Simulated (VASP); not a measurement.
# Y: single point with r2SCAN

Y:

```xyz
1
Lattice="3.2724 0.0000 0.0000 0.0000 3.2724 0.0000 0.0000 0.0000 3.2724" Properties=species:S:1:pos:R:3 pbc="T T T"
Y     0.0000    0.0000    0.0000
```

This isn't the form of Y at room conditions, which is hcp.

```
Program                : VASP 6.6.1
Task                   : single point
Functional             : r2SCAN
Potentials or basis    : VASP PAW PBE potentials, release 64 (Y_sv)
Cutoff                 : 520 eV
k mesh                 : 13 × 13 × 13
Occupations            : gaussian, width 0.05 eV
Spin                   : no spin polarisation
Dipole correction      : no
Further INCAR settings : ALGO = Normal; EDIFF = 1e-07; NBANDS = 12
```

```json
{
  "Pressure": "-0.1 GPa",
  "Band gap on the k mesh": "zero (an odd number of electrons rules out a gap without spin polarisation)"
}
```

Levels at points of the mesh, in eV from the Fermi level:
| k point | band 3 | band 4 | band 5 | band 6 | band 7 | band 8 |
| --- | --- | --- | --- | --- | --- | --- |
| (0.00, 0.00, 0.00) | -23.71 | -23.71 | -4.80 | -0.60 | -0.60 | 5.37 |

Wall time 87 s on 1 thread of AMD EPYC 9R45 96-Core Processor (Zen 5), on a shared host, peak memory 0.15 GiB.

Caveat: the PAW data sets were made with another functional, which shifts forces and pressure a little.
